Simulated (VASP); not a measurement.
# Li (I4/mmm) in VASP: relaxation of cell and atoms with PBEsol

Aim: the relaxation of cell and atoms of Li with PBEsol.

All numbers are computed with VASP 6.6.1; they aren't measurements. Logs are shortened: lines on timing, memory, paths and dates and some standing lists are left out, and cuts for length are marked.

## (1) The cell of the first run

It takes space group I4/mmm (No. 139, tetragonal). Conventional cell: a = 3.921 Å, b = 3.921 Å, c = 3.643 Å, α = 90.00°, β = 90.00°, γ = 90.00°. Within 4.4 Å of Li (site symmetry 4/mmm) lie 14 Li at 3.32 to 3.92 Å.

## (2) Relaxation of cell and atoms, PBEsol

Contents of INCAR:

```
SYSTEM = Li
  PREC = Accurate
  ENCUT = 600
  EDIFF = 1E-6
  ISMEAR = 0
  SIGMA = 0.1
  LREAL = .False.
  LASPH = .True.
  NELM = 100
  ALGO = Normal
  ISIF = 3
  LWAVE = .False.
  LCHARG = .False.
  GGA = PS
  IBRION = 2
  NSW = 80
  EDIFFG = -0.01
```

Contents of KPOINTS:

```
Automatic mesh
0
Gamma
  16 16 16
  0 0 0
```

Contents of POSCAR:

```
Li
1.0
   -1.9605776993      1.9605776993      1.8214099822
    1.9605776993     -1.9605776993      1.8214099822
    1.9605776993      1.9605776993     -1.8214099822
Li
1
Direct
    0.0000000000      0.0000000000      0.0000000000
```

Potentials or basis: VASP PAW PBE potentials, release 64 (Li_sv).

Run with:

```sh
cat potpaw_PBE.64/Li_sv/POTCAR > POTCAR
mpirun -np 1 vasp_std > vasp.out
```

OUTCAR:

```text
SYSTEM = Li
   PREC = Accurate
   ENCUT = 600
   EDIFF = 1E-6
   ISMEAR = 0
   LREAL = .False.
   LASPH = .True.
   NELM = 100
   ISIF = 3
   GGA = PS
   IBRION = 2
   NSW = 80
   EDIFFG = -0.01

 ion  position               nearest neighbor table
   1  0.000  0.000  0.000-

  LATTYP: Found a body centered tetragonal cell.
 ALAT       =     3.9211553986
 C/A-ratio  =     0.9290169846

  Lattice vectors:

 A1 = (  -1.9605776993,   1.9605776993,   1.8214099822)
 A2 = (   1.9605776993,  -1.9605776993,   1.8214099822)
 A3 = (   1.9605776993,   1.9605776993,  -1.8214099822)

Analysis of symmetry for initial positions (statically):
=====================================================================
 Subroutine PRICEL returns:
 Original cell was already a primitive cell.

 Routine SETGRP: Setting up the symmetry group for a
 body centered tetragonal supercell.

 Subroutine GETGRP returns: Found 16 space group operations
 (whereof 16 operations were pure point group operations)
 out of a pool of 16 trial point group operations.

The static configuration has the point symmetry D_4h.

Analysis of symmetry for dynamics (positions and initial velocities):
=====================================================================
 Subroutine PRICEL returns:
 Original cell was already a primitive cell.

 Routine SETGRP: Setting up the symmetry group for a
 body centered tetragonal supercell.

 Subroutine GETGRP returns: Found 16 space group operations
 (whereof 16 operations were pure point group operations)
 out of a pool of 16 trial point group operations.

The dynamic configuration has the point symmetry D_4h.

 Subroutine INISYM returns: Found 16 space group operations
 (whereof 16 operations are pure point group operations),
 and found     1 'primitive' translations

----------------------------------------------------------------------------------------

                                     Primitive cell

  volume of cell :      28.0050

  direct lattice vectors                    reciprocal lattice vectors
    -1.960577699  1.960577699  1.821409982     0.000000000  0.255026873  0.274512606
     1.960577699 -1.960577699  1.821409982     0.255026873  0.000000000  0.274512606
     1.960577699  1.960577699 -1.821409982     0.255026873  0.255026873  0.000000000

  length of vectors
     3.317418296  3.317418296  3.317418296     0.374694378  0.374694378  0.360662463

  position of ions in fractional coordinates (direct lattice)
     0.000000000  0.000000000  0.000000000

  ion indices of the primitive-cell ions
   primitive index   ion index
                 1           1

----------------------------------------------------------------------------------------

 KPOINTS: Automatic mesh

Automatic generation of k-mesh.
 Grid dimensions read from file:
 generate k-points for:   16   16   16

 Generating k-lattice:

  Cartesian coordinates                     Fractional coordinates (reciprocal lattice)
     0.000000000  0.015939180  0.017157038     0.062500000  0.000000000 -0.000000000
     0.015939180  0.000000000  0.017157038     0.000000000  0.062500000 -0.000000000
     0.015939180  0.015939180  0.000000000     0.000000000  0.000000000  0.062500000

  Length of vectors
     0.023418399  0.023418399  0.022541404

  Shift w.r.t. Gamma in fractional coordinates (k-lattice)
     0.000000000  0.000000000  0.000000000

 Subroutine IBZKPT returns following result:
 ===========================================

 Found    349 irreducible k-points:

 Following reciprocal coordinates:
            Coordinates               Weight
  0.000000  0.000000  0.000000      1.000000
  0.062500  0.000000  0.000000      8.000000
  0.125000  0.000000  0.000000      8.000000
  0.187500  0.000000  0.000000      8.000000
  0.250000  0.000000  0.000000      8.000000
  0.312500 -0.000000  0.000000      8.000000
[... 16 lines left out ...]
 -0.125000  0.062500  0.000000     16.000000
 -0.062500  0.062500  0.000000      4.000000
 [... further k-points ...]
   k-points           NKPTS =    349   k-points in BZ     NKDIM =    349   number of bands    NBANDS=      5
   number of dos      NEDOS =    301   number of ions     NIONS =      1
   total plane-waves  NPLWV =  21952
   dimension x,y,z NGX =    28 NGY =   28 NGZ =   28
   dimension x,y,z NGXF=    56 NGYF=   56 NGZF=   56
   ions per type =               1
   NGX,Y,Z   is equivalent  to a cutoff of  14.03, 14.03, 14.03 a.u.
   NGXF,Y,Z  is equivalent  to a cutoff of  28.06, 28.06, 28.06 a.u.
 SYSTEM =  Li
   PREC   = accura    normal or accurate (medium, high low for compatibility)
   ISTART =      0    job   : 0-new  1-cont  2-samecut
   ICHARG =      2    charge: 1-file 2-atom 10-const
   ISPIN  =      1    spin polarized calculation?
   LNONCOLLINEAR =      F non collinear calculations
   LSORBIT =      F    spin-orbit coupling
   LASPH  =      T    aspherical Exc in radial PAW
   ENCUT  =  600.0 eV  44.10 Ry    6.64 a.u.   6.63  6.63  6.63*2*pi/ulx,y,z
   NELM   =    100;   NELMIN=  2; NELMDL= -5     # of ELM steps
   EDIFF  = 0.1E-05   stopping-criterion for ELM
   LREAL  =      F    real-space projection
   EDIFFG = -.1E-01   stopping-criterion for IOM
   NSW    =     80    number of steps for IOM
   IBRION =      2    ionic relax: 0-MD 1-quasi-New 2-CG
   NFREE  =      1    steps in history (QN), initial steepest desc. (CG)
   ISIF   =      3    stress and relaxation
   ISYM   =      2    0-nonsym 1-usesym 2-fastsym
   POTIM  = 0.5000    time-step for ionic-motion
   TEBEG  =    0.0;   TEEND  =   0.0 temperature during run
   PSTRESS=    0.0 pullay stress
   NELECT =       3.0000    total number of electrons
   NUPDOWN=      -1.0000    fix difference up-down
   EMIN   =  10.00;   EMAX   =-10.00  energy-range for DOS
   EFERMI =   0.00;   METHOD = LEGACY
   ISMEAR =     0;   SIGMA  =   0.10  broadening in eV -4-tet -1-fermi 0-gaus
   EFERMI_NEDOS =   21; number of points for ismear=-14 and -15
   IALGO  =     38    algorithm
   IMIX   =      4    mixing-type and parameters
     AMIX     =   0.40;   BMIX     =  1.00
     AMIX_MAG =   1.60;   BMIX_MAG =  1.00
  volume/ion in A,a.u.               =      28.01       188.99
  Fermi-wavevector in a.u.,A,eV,Ry     =   0.777505  1.469272  8.224917  0.604514
  Thomas-Fermi vector in A             =   1.880206
   LORBIT       =      0    0 simple, 1 ext, 2 COOP (PROOUT), +10 PAW based schemes
   GGA     = PS    functional components
   LHFCALC =     F    Hartree Fock is set to
   AEXX    =    0.0000 exact exchange contribution
   IVDW    =     0    specifies the selected vdW correction
   LEPSILON=     F    determine dielectric tensor
   LRPA    =     F    only Hartree local field effects (RPA)
 conjugate gradient relaxation of ions
 non-spin polarized calculation
 Gauss-broadening in eV      SIGMA  =   0.10
  energy-cutoff  :      600.00
  volume of cell :       28.01
 maximum number of plane-waves:       951
   NGX = 13   NGY = 13   NGZ = 13

--------------------------------------- Ionic step        1  -------------------------------------------

 number of electron       3.0000000 magnetization

 Free energy of the ion-electron system (eV)
  ---------------------------------------------------
  ext. energy  EPLUGINS =         0.00000000
  ---------------------------------------------------
  free energy    TOTEN  =        -1.88935839 eV

  energy without entropy =       -1.88695920  energy(sigma->0) =       -1.88815880

------------------------ aborting loop because EDIFF is reached ----------------------------------------

  FORCE on cell =-STRESS in cart. coord.  units (eV):
  Direction    XX          YY          ZZ          XY          YZ          ZX
  --------------------------------------------------------------------------------------
  -------------------------------------------------------------------------------------
  Total       -0.4827371     -0.4827371     -0.4419864      0.0000000      0.0000000      0.0000000
  in kB      -27.6175700    -27.6175700    -25.2862041      0.0000000      0.0000000      0.0000000
  external PRESSURE =     -26.8404480 kB  Pullay stress =       0.0000000 kB
[... 22 lines left out ...]
--------------------------------------- Ionic step        2  -------------------------------------------

 number of electron       3.0000001 magnetization

 E-fermi :  -0.0107     XC(G=0):  -6.4266

 val. band max:       -0.0255715891   @ k =   0.5000   0.1875   0.0000
 cond. band min:      -0.0097446779   @ k =  -0.0625   0.4375   0.0625
 fundamental gap:      0.0158269112
 Fermi energy:        -0.0107425162

 k-point     1 :       0.0000    0.0000    0.0000
  band No.  band energies     occupation
      1     -46.3732      2.00000
      2      -3.2185      2.00000
      3      12.0157      0.00000
      4      12.0157      0.00000
      5      12.4660      0.00000
[... 177 lines left out ...]
 k-point    24 :      -0.0625    0.0625    0.0000
  band No.  band energies     occupation
      1     -46.3730      2.00000
      2      -3.1549      2.00000
      3      11.4130      0.00000
      4      11.9893      0.00000
      5      12.2097      0.00000

 [... further k-points ...]

------------------------ aborting loop because EDIFF is reached ----------------------------------------

  FORCE on cell =-STRESS in cart. coord.  units (eV):
  Direction    XX          YY          ZZ          XY          YZ          ZX
  --------------------------------------------------------------------------------------
  -------------------------------------------------------------------------------------
  Total       -0.4075697     -0.4075697     -0.3673528      0.0000000      0.0000000      0.0000000
  in kB      -24.9749444    -24.9749444    -22.5105449      0.0000000      0.0000000      0.0000000
  external PRESSURE =     -24.1534779 kB  Pullay stress =       0.0000000 kB
[... 162 lines left out ...]
--------------------------------------- Ionic step        7  -------------------------------------------

 number of electron       3.0000000 magnetization

 Free energy of the ion-electron system (eV)
  ---------------------------------------------------
  ext. energy  EPLUGINS =         0.00000000
  ---------------------------------------------------
  free energy    TOTEN  =        -1.97555809 eV

  energy without entropy =       -1.97333685  energy(sigma->0) =       -1.97444747

 E-fermi :   0.6405     XC(G=0):  -7.0412

 val. band max:        0.6322448226   @ k =  -0.1875   0.4375   0.1250
 cond. band min:       0.6434301971   @ k =   0.5000   0.1875   0.0000
 fundamental gap:      0.0111853745
 Fermi energy:         0.6405275120

 k-point     1 :       0.0000    0.0000    0.0000
  band No.  band energies     occupation
      1     -45.2358      2.00000
      2      -2.9257      2.00000
      3      15.2132      0.00000
      4      15.2132      0.00000
      5      15.6269      0.00000
[... 177 lines left out ...]
 k-point    24 :      -0.0625    0.0625    0.0000
  band No.  band energies     occupation
      1     -45.2350      2.00000
      2      -2.8543      2.00000
      3      14.5064      0.00000
      4      15.1608      0.00000
      5      15.2894      0.00000

 [... further k-points ...]

------------------------ aborting loop because EDIFF is reached ----------------------------------------

  FORCE on cell =-STRESS in cart. coord.  units (eV):
  Direction    XX          YY          ZZ          XY          YZ          ZX
  --------------------------------------------------------------------------------------
  -------------------------------------------------------------------------------------
  Total       -0.0071011     -0.0071011      0.0085577      0.0000000     -0.0000000      0.0000000
  in kB       -0.5666692     -0.5666692      0.6829093      0.0000000     -0.0000000      0.0000000
  external PRESSURE =      -0.1501430 kB  Pullay stress =       0.0000000 kB
[... 16 lines left out ...]
  FREE ENERGIE OF THE ION-ELECTRON SYSTEM (eV)
  ---------------------------------------------------
  free  energy   TOTEN  =        -1.9755580860 eV

  energy  without entropy=       -1.9733368537  energy(sigma->0) =       -1.97444747

 reached required accuracy - stopping structural energy minimisation
```

It took 3.5 min on 1 thread of AMD EPYC 7R43 (Zen 3), shared host; peak memory 0.15 GiB.

Results:

- Free energy: -1.9756 eV
- Relaxed volume: 20.08 Å³/atom
- Relaxed cell: a = 2.968 Å, b = 2.968 Å, c = 2.968 Å, α = 107.99°, β = 107.99°, γ = 112.47°
- Space group after relaxing (to 0.1 Å): I4/mmm (No. 139)
- Energy gained by relaxing: 86.2 meV/atom
- Ionic steps: 7
- Pressure after relaxing: 0.0 GPa
- Band gap on the k mesh: zero (an odd number of electrons rules out a gap without spin polarisation)

Stress tensor (GPa, compression positive):
```
-0.06  0.00  0.00
 0.00 -0.06  0.00
 0.00  0.00  0.07
```

The path:
| step | energy change (eV) | largest force (eV/Å) | pressure (GPa) | volume (Å³) |
| --- | --- | --- | --- | --- |
| 1 | 0.0000 | 0.0000 | -2.68 | 28.01 |
| 2 | -0.0298 | 0.0000 | -2.42 | 26.15 |
| 3 | -0.0839 | 0.0000 | -0.63 | 21.07 |
| 4 | -0.0860 | 0.0000 | 0.18 | 19.82 |
| 5 | -0.0861 | 0.0000 | -0.01 | 20.07 |
| 6 | -0.0861 | 0.0000 | -0.02 | 20.07 |
| 7 | -0.0862 | 0.0000 | -0.02 | 20.08 |

Final structure:
```cif
data_structure
_symmetry_space_group_name_H-M 'P 1'
_symmetry_Int_Tables_number 1
_cell_length_a 2.9676
_cell_length_b 2.9676
_cell_length_c 2.9676
_cell_angle_alpha 107.995
_cell_angle_beta 107.995
_cell_angle_gamma 112.466
_cell_volume 20.08
loop_
_atom_site_label
_atom_site_type_symbol
_atom_site_fract_x
_atom_site_fract_y
_atom_site_fract_z
_atom_site_occupancy
Li1 Li 0.00000 0.00000 0.00000 1
```

Caveat: the cutoff is under 1.25 times the usual one of these potentials, so pressure, stress and relaxed cells hold a basis-set (Pulay) error; the volume moved by over 15 % at a fixed basis, so the end points are rough; the PAW data sets were made with another functional, which shifts forces and pressure a little.
